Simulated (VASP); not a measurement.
Here is a VASP 6.6.1 calculation.

Contents of INCAR:

```
SYSTEM = Se
PREC     = Accurate       ! precision mode
ENCUT    = 500            ! plane-wave cutoff, eV
EDIFF    = 1E-7           ! SCF threshold, eV
ISMEAR   = 0              ! smearing method
SIGMA    = 0.1            ! smearing width, eV
LREAL    = .FALSE.        ! projectors in reciprocal space
LASPH    = .TRUE.         ! aspherical terms in the spheres
NELM     = 120            ! most SCF steps
ALGO     = Normal         ! electronic algorithm
ISIF     = 3              ! what is computed and relaxed
LWAVE    = .FALSE.        ! write WAVECAR
LCHARG   = .FALSE.        ! write CHGCAR
GGA      = PS             ! functional
IBRION   = 2              ! ionic algorithm
NSW      = 80             ! ionic steps
EDIFFG   = -0.05          ! ionic threshold
PSTRESS  = 1100.0       
GGA_COMPAT= .FALSE.      
NELMIN   = 4
```

File KPOINTS:

```
Automatic mesh
0
G
  9 9 9
  0 0 0
```

File POSCAR:

```
Se
1.0
    1.9514954496      1.1266964231      0.9231268972
   -1.9514954496      1.1266964231      0.9231268972
    0.0000000000     -2.2533928463      0.9231268972
Se
1
Direct
    0.0000000000      0.0000000000      0.0000000000
```

Potentials or basis: VASP PAW PBE potentials, release 64 (Se).

Command:

```bash
$ cat potpaw_PBE.64/Se/POTCAR > POTCAR
$ mpirun -np 1 vasp_std > vasp.out
```

What does it give for the band gap on the k mesh?

Zero (bands 3 and 4 overlap by 13.03 eV).

What does it give for the relaxed volume?

12.22 Å³/atom.

Predict the space group after relaxing (to 0.1 Å).

R-3m (No. 166).

Final structure:
```yaml
crystal:
  lattice:
    - [1.95406, 1.12818, 0.92423]
    - [-1.95406, 1.12818, 0.92423]
    - [0.00000, -2.25636, 0.92423]
  atoms:
    - { symbol: Se, position: [0.00000, 0.00000, 0.00000] }
```

Caveat: the cell is relaxed towards a set pressure, so the run minimises the enthalpy, not the energy; the PAW data sets were made with another functional, which shifts forces and pressure a little. Zero-point motion and thermal expansion aren't in these numbers.

The PBEsol cell relaxation behind this took 13 s on one MPI rank of Intel Xeon 8481C. The host was shared, so the time is rough.
